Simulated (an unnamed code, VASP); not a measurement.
## AlPt in VASP and in the unnamed code

```
Pt Al
1.0
     3.07080    0.00000    0.00000
     0.00000    3.07080    0.00000
     0.00000    0.00000    3.07080
Pt Al
1 1
Direct
  0.50000 0.50000 0.50000
  0.00000 0.00000 0.00000
```

Change from the starting cell: volume scaled by 0.98.

Alike in both runs: task single point; functional PBEsol; k mesh 9 × 9 × 9; occupations fermi-dirac, width 0.05 eV; no spin polarisation.

```csv
,VASP,unnamed code
version,VASP 6.6.1,unnamed code
potentials or method,"VASP PAW PBE potentials, release 64 (Pt, Al), cutoff 520 eV","all-electron LAPW, scalar-relativistic"
```

```tsv
	VASP	unnamed code	unnamed code less VASP
gap on the k mesh at the Fermi level (eV)	none	none	-
pressure (GPa)	-2.1	-2.0	+0.09
```

VASP's potentials were made for PBE, not for PBEsol. A gap of «none» marks a metal or a gap that the smearing closes. The unnamed code ran all-electron here, and VASP with PAW potentials.

Spin-orbit coupling is off throughout.

Run times:

|  | VASP | unnamed code |
| --- | --- | --- |
| wall time | not given | 10 s |
| run on | 1 core | 1 thread |
| processor | Intel Xeon 8259CL | Arm Neoverse V1 |
| launch command | `mpirun -np 1 vasp_std > vasp.out` | `dft run input.yaml --threads 1 --pin off --max-ram 3072MiB --backend cpu --events-out ev --progress --plain --runs-dir out` |

Each time is that of a single run on a host shared with other jobs, which can slow it. A run may also have computed things that aren't shown. The unnamed code was a development build. These times show the scale of the cost.
